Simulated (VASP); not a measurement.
Set up this calculation in VASP 6.6.1, as the native input.

- Task: single point
- Functional: PBEsol
- Potentials or basis: VASP PAW PBE potentials, release 64 (Ru_pv)
- Cutoff: 520 eV
- k mesh: 22 × 22 × 12
- Occupations: fermi-dirac, width 0.05 eV
- Spin: collinear spin, ferromagnetic start
- Starting moments: [1.0, 1.0] μB
- Dipole correction: no
- Further INCAR settings: ALGO = Normal; EDIFF = 1e-06; NBANDS = 25

The structure of Ru lies in POSCAR:

```
Ru
1.0
    2.6197495706      0.0000000000      0.0000000000
   -1.3098747853      2.2687696797      0.0000000000
    0.0000000000      0.0000000000      4.1239341676
Ru
2
Direct
    0.3333333333      0.6666666667      0.2500000000
    0.6666666667      0.3333333333      0.7500000000
```

These files were run (other wordings do the same):

INCAR

```
SYSTEM = Ru
ALGO     = Normal         ! electronic algorithm
EDIFF    = 1E-6           ! SCF threshold, eV
ENCUT    = 520            ! plane-wave cutoff, eV
GGA      = PS             ! functional
ISIF     = 2              ! what is computed and relaxed
ISMEAR   = -1             ! smearing method
ISPIN    = 2              ! spin polarisation
LASPH    = .True.         ! aspherical terms in the spheres
LCHARG   = .False.        ! write CHGCAR
LMAXMIX  = 4              ! l up to which the mixer works
LORBIT   = 11             ! projections on sites
LREAL    = .False.        ! projectors in reciprocal space
LWAVE    = .False.        ! write WAVECAR
MAGMOM   = 1 1            ! initial moments
NBANDS   = 25             ! bands
NELM     = 150            ! most SCF steps
PREC     = Accurate       ! precision mode
SIGMA    = 0.05           ! smearing width, eV
```

KPOINTS

```
k-points
0
Gamma
  22 22 12
  0 0 0
```

Potentials or basis: VASP PAW PBE potentials, release 64 (Ru_pv).

Launch:

```bash
$ cat potpaw_PBE.64/Ru_pv/POTCAR > POTCAR
$ mpirun -np 1 vasp_std > vasp.out
```

It gave:

* Pressure: 35.5 GPa
* Band gap on the k mesh: zero (filled and empty bands overlap)
* Net moment: 0.00 μB per cell
* Valence electrons inside the program's atomic spheres: Ru 12.91

Caveat: the cell stands under pressure; an empty level that is flat over the whole mesh can mark a ghost state of the potentials, or a narrow d or f band; the PAW data sets were made with another functional, which shifts forces and pressure a little.

It took 5.1 min on 1 thread of Intel Xeon 8481C (shared host), peak memory 0.39 GiB.
